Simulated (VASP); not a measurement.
A run of VASP 6.6.1 is set up as follows.

The input POSCAR:

```
BeS
1.0
    0.0000000000      2.4250000000      2.4250000000
    2.4250000000      0.0000000000      2.4250000000
    2.4250000000      2.4250000000      0.0000000000
Be S
1 1
Direct
    0.0000000000      0.0000000000      0.0000000000
    0.2500000000      0.2500000000      0.2500000000
```

Contents of INCAR.step1:

```
SYSTEM = BeS
ALGO = Normal ; EDIFF = 1E-5
ENCUT = 520 ; GGA = PE
ISIF = 2 ; ISMEAR = 0
KPAR = 2 ; LASPH = .TRUE.
LCHARG = .FALSE. ; LREAL = .FALSE.
LWAVE = .TRUE. ; NBANDS = 11
NELM = 60 ; PREC = Accurate
SIGMA = 0.05
```

The input INCAR.step2:

```
SYSTEM = BeS
ALGO = Normal ; EDIFF = 1E-7
ENCUT = 520 ; GGA = PE
HFSCREEN = 0.2079 ; ISIF = 2
ISMEAR = 0 ; ISTART = 1
KPAR = 2 ; LASPH = .TRUE.
LCHARG = .FALSE. ; LHFCALC = .TRUE.
LREAL = .FALSE. ; LWAVE = .FALSE.
NBANDS = 11 ; NELM = 60
PREC = Accurate ; PRECFOCK = Normal
SIGMA = 0.05
```

File KPOINTS:

```
k-points
0
G
  10 10 10
  0 0 0
```

Potentials or basis: VASP PAW PBE potentials, release 64 (Be, S).

The run is started by

```sh
$ cat potpaw_PBE.64/Be/POTCAR potpaw_PBE.64/S/POTCAR > POTCAR
$ cp INCAR.step1 INCAR
$ mpirun -np 2 vasp_std > vasp.out
$ cp INCAR.step2 INCAR
$ mpirun -np 2 vasp_std > vasp.out
```

**Question.** Estimate the band gap on the k mesh.

**Answer.** 4.05 eV (least direct gap 6.86 eV).

**Question.** Estimate the pressure.

**Answer.** 0.0 GPa.

Caveat: the PAW data sets were made with another functional, which shifts forces and pressure a little. A k mesh can miss the band edges.

Run time: the HSE06 single point behind this (2 atoms in its input) took 73 min on 2 MPI ranks of Intel Xeon Platinum 8259CL (Skylake/Cascade Lake). The host was shared with other jobs, which can slow a run.
